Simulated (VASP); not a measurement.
# Al2O3 (P-3m1) in VASP: settings compared

Aim: see how the results for Al2O3 move with the level of theory and the settings. Levels: PBE, PBEsol. Tasks: dielectric tensor, vibrations by perturbation theory.

Everything below comes from runs of VASP 6.6.1. Logs are shortened: lines on timing, memory, paths and dates and some standing lists are left out, and cuts for length are marked.

### Step 1. The cell of the first run

Symmetry: P-3m1, No. 164, trigonal system. The conventional cell has a = 2.864 Å, b = 2.864 Å, c = 6.833 Å, α = 90.00°, β = 90.00°, γ = 120.00°. Al (site symmetry 3m) has 6 O at 1.78 to 2.14 Å within 2.4 Å. Within 2.9 Å of O (site symmetry -3m) lie 6 Al at 2.14 Å and 12 O at 2.62 to 2.86 Å. Within 2.4 Å of O (site symmetry 3m) lie 3 Al at 1.78 Å.

### Step 2. Dielectric tensor, PBE

Input file INCAR:

```
  PREC = Accurate
  ENCUT = 520
  EDIFF = 1E-8
  ISMEAR = 0
  SIGMA = 0.01
  LREAL = F
  LASPH = T
  NELM = 60
  ALGO = Normal
  ISIF = 2
  LWAVE = F
  LCHARG = F
  GGA = PE
  LEPSILON = T
```

Input file KPOINTS:

```
Automatic mesh
0
Gamma
  9 9 4
```

Input file POSCAR:

```
Al2O3
1.0
    2.8641420174      0.0000000000      0.0000000000
   -1.4320710087      2.4804197471      0.0000000000
    0.0000000000      0.0000000000      6.8332801002
Al O
2 3
Direct
    0.3333333333      0.6666666667      0.1993408385
    0.6666666667      0.3333333333      0.8006591615
    0.0000000000      0.0000000000      0.0000000000
    0.3333333333      0.6666666667      0.7032066470
    0.6666666667      0.3333333333      0.2967933530
```

Potentials or basis: VASP PAW PBE potentials, release 64 (Al, O).

Launch:

```console
$ cat potpaw_PBE.64/Al/POTCAR potpaw_PBE.64/O/POTCAR > POTCAR
$ mpirun -np 1 vasp_std > vasp.out
```

OUTCAR:

```text
PREC = Accurate
   ENCUT = 520
   EDIFF = 1E-8
   ISMEAR = 0
   LREAL = F
   LASPH = T
   NELM = 60
   ISIF = 2
   GGA = PE
   LEPSILON = T

 ion  position               nearest neighbor table
   1  0.333  0.667  0.199-   5 1.78   5 1.78   5 1.78   3 2.14   3 2.14   3 2.14   2 3.19   2 3.19
                             2 3.19
   2  0.667  0.333  0.801-   4 1.78   4 1.78   4 1.78   3 2.14   3 2.14   3 2.14   1 3.19   1 3.19
                             1 3.19
   3  0.000  0.000  0.000-   1 2.14   2 2.14   1 2.14   2 2.14   2 2.14   1 2.14
   4  0.333  0.667  0.703-   2 1.78   2 1.78   2 1.78
   5  0.667  0.333  0.297-   1 1.78   1 1.78   1 1.78

  LATTYP: Found a hexagonal cell.
 ALAT       =     2.8641420174
 C/A-ratio  =     2.3858035177

  Lattice vectors:

 A1 = (   2.8641420174,   0.0000000000,   0.0000000000)
 A2 = (  -1.4320710087,   2.4804197471,   0.0000000000)
 A3 = (   0.0000000000,   0.0000000000,   6.8332801002)

Analysis of symmetry for initial positions (statically):
=====================================================================
 Subroutine PRICEL returns:
 Original cell was already a primitive cell.

 Routine SETGRP: Setting up the symmetry group for a
 hexagonal supercell.

 Subroutine GETGRP returns: Found 12 space group operations
 (whereof 12 operations were pure point group operations)
 out of a pool of 24 trial point group operations.

The static configuration has the point symmetry D_3d.

Analysis of symmetry for dynamics (positions and initial velocities):
=====================================================================
 Subroutine PRICEL returns:
 Original cell was already a primitive cell.

 Routine SETGRP: Setting up the symmetry group for a
 hexagonal supercell.

 Subroutine GETGRP returns: Found 12 space group operations
 (whereof 12 operations were pure point group operations)
 out of a pool of 24 trial point group operations.

The dynamic configuration has the point symmetry D_3d.

 Subroutine INISYM returns: Found 12 space group operations
 (whereof 12 operations are pure point group operations),
 and found     1 'primitive' translations

----------------------------------------------------------------------------------------

                                     Primitive cell

  volume of cell :      48.5455

  direct lattice vectors                    reciprocal lattice vectors
[... 626 lines left out ...]
    total drift:                                0.000000     -0.000000     -0.000000

  FREE ENERGIE OF THE ION-ELECTRON SYSTEM (eV)
  ---------------------------------------------------
  free  energy   TOTEN  =       -36.4263184636 eV

  energy  without entropy=      -36.4263184636  energy(sigma->0) =      -36.42631846

 HEAD OF MICROSCOPIC STATIC DIELECTRIC TENSOR (INDEPENDENT PARTICLE, excluding Hartree and local field effects)
 ------------------------------------------------------
           3.252568     0.000000    -0.000000
           0.000000     3.252568     0.000000
           0.000000     0.000000     3.113438
 ------------------------------------------------------

 Free energy of the ion-electron system (eV)
  ---------------------------------------------------
  ---------------------------------------------------
  free energy    TOTEN  =        -0.31967776 eV

  energy without entropy =       -0.31967776

------------------------ aborting loop because EDIFF is reached ----------------------------------------

--------------------------------------- Ionic step        2  -------------------------------------------

------------------------ aborting loop because EDIFF is reached ----------------------------------------

--------------------------------------- Ionic step        3  -------------------------------------------

 Free energy of the ion-electron system (eV)
  ---------------------------------------------------
  ---------------------------------------------------
  free energy    TOTEN  =        -0.26186999 eV

  energy without entropy =       -0.26186999

------------------------ aborting loop because EDIFF is reached ----------------------------------------

 PIEZOELECTRIC TENSOR FIELD DIRECTION 3  (e Angst)
 -----------------------------------------------------------------------------
     0.00015 -0.00000  0.00000           ( -0.00000  0.00000  0.00000)
     0.00000  0.00015 -0.00000           (  0.00000 -0.00000 -0.00000)
    -0.00000  0.00000 -0.00003           (  0.00000  0.00000 -0.00000)

 PIEZOELECTRIC TENSOR FIELD DIRECTION 3  (C/m^2)
 -----------------------------------------------------------------------------
     0.00005 -0.00000  0.00000
     0.00000  0.00005 -0.00000
    -0.00000  0.00000 -0.00001

 MACROSCOPIC STATIC DIELECTRIC TENSOR (including local field effects in DFT)
 ------------------------------------------------------
           3.170750     0.000000     0.000000
           0.000000     3.170750     0.000000
          -0.000000     0.000000     2.782186
 ------------------------------------------------------

 PIEZOELECTRIC TENSOR (including local field effects)  for field in x, y, z        (e  Angst)
          XX          YY          ZZ          XY          YZ          ZX
  --------------------------------------------------------------------------------
  x     0.00000     0.00000     0.00000     0.00000     0.00000     0.00000
  y     0.00000     0.00000     0.00000     0.00000     0.00000     0.00000
  z     0.00000     0.00000     0.00000     0.00000     0.00000     0.00000

 PIEZOELECTRIC TENSOR (including local field effects)  for field in x, y, z        (C/m^2)
          XX          YY          ZZ          XY          YZ          ZX
  --------------------------------------------------------------------------------
  x     0.00000     0.00000     0.00000     0.00000     0.00000     0.00000
  y     0.00000     0.00000     0.00000     0.00000     0.00000     0.00000
  z     0.00000     0.00000     0.00000     0.00000     0.00000     0.00000

 BORN EFFECTIVE CHARGES (including local field effects) (in |e|, cummulative output)
 ---------------------------------------------------------------------------------
 ion    1
    1     3.02511     0.00000     0.00000
    2     0.00000     3.02511    -0.00000
    3    -0.00000     0.00000     2.27241
 ion    2
    1     3.02511     0.00000     0.00000
    2     0.00000     3.02511    -0.00000
    3     0.00000     0.00000     2.27241
 ion    3
    1    -2.26837     0.00000     0.00000
    2     0.00000    -2.26837     0.00000
    3     0.00000     0.00000    -1.79943
 ion    4
    1    -1.89092     0.00000     0.00000
    2     0.00000    -1.89092     0.00000
    3     0.00000     0.00000    -1.37269
 ion    5
    1    -1.89092     0.00000     0.00000
    2     0.00000    -1.89092     0.00000
    3     0.00000    -0.00000    -1.37269
```

OSZICAR:

```text
N       E                     dE             d eps       ncg     rms          rms(c)
DAV:   1     0.106534964204E+03    0.10653E+03   -0.12871E+04  1376   0.139E+03
DAV:   2    -0.364012988284E+02   -0.14294E+03   -0.13968E+03  1712   0.275E+02
[... 12 lines left out ...]
RMM:   7    -0.261931142922E+00    0.39062E-04   -0.19450E-04  2486   0.305E-02    0.857E-03
RMM:   8    -0.261827215136E+00    0.10393E-03   -0.15957E-05  2490   0.165E-02    0.311E-03
RMM:   9    -0.261874896969E+00   -0.47682E-04   -0.10009E-06  2488   0.673E-03    0.100E-03
RMM:  10    -0.261869531480E+00    0.53655E-05   -0.21239E-07  2457   0.188E-03    0.273E-04
RMM:  11    -0.261868367908E+00    0.11636E-05    0.48193E-06  2494   0.687E-04    0.659E-05
RMM:  12    -0.261870409632E+00   -0.20417E-05    0.63717E-07  2041   0.225E-04    0.221E-05
RMM:  13    -0.261869990614E+00    0.41902E-06    0.14485E-06  1100   0.106E-04    0.894E-06
```

Wall time 2.8 min (1 thread of Intel Xeon 6975P-C (Granite Rapids), shared host); peak memory 0.31 GiB.

Results:

```
Band gap on the k mesh                  : 4.78 eV (least direct gap 4.83 eV)
Electronic dielectric tensor (diagonal) : 3.17, 3.17, 2.78
Born charges (mean of the diagonal)     : Al +2.77; O -2.11, -1.72 (each value once) e
```

Electronic dielectric tensor:
```
3.17 0.00 0.00
0.00 3.17 0.00
0.00 0.00 2.78
```

Born effective charge tensors (e):
atom 1, Al
```
3.03 0.00 0.00
0.00 3.03 0.00
0.00 0.00 2.27
```
atom 2, Al
```
3.03 0.00 0.00
0.00 3.03 0.00
0.00 0.00 2.27
```
atom 3, O
```
-2.27  0.00  0.00
 0.00 -2.27  0.00
 0.00  0.00 -1.80
```
atom 4, O
```
-1.89  0.00  0.00
 0.00 -1.89  0.00
 0.00  0.00 -1.37
```
atom 5, O
```
-1.89  0.00  0.00
 0.00 -1.89  0.00
 0.00  0.00 -1.37
```

A k mesh can miss the band edges.

(Part 1 of 2 ends here.)
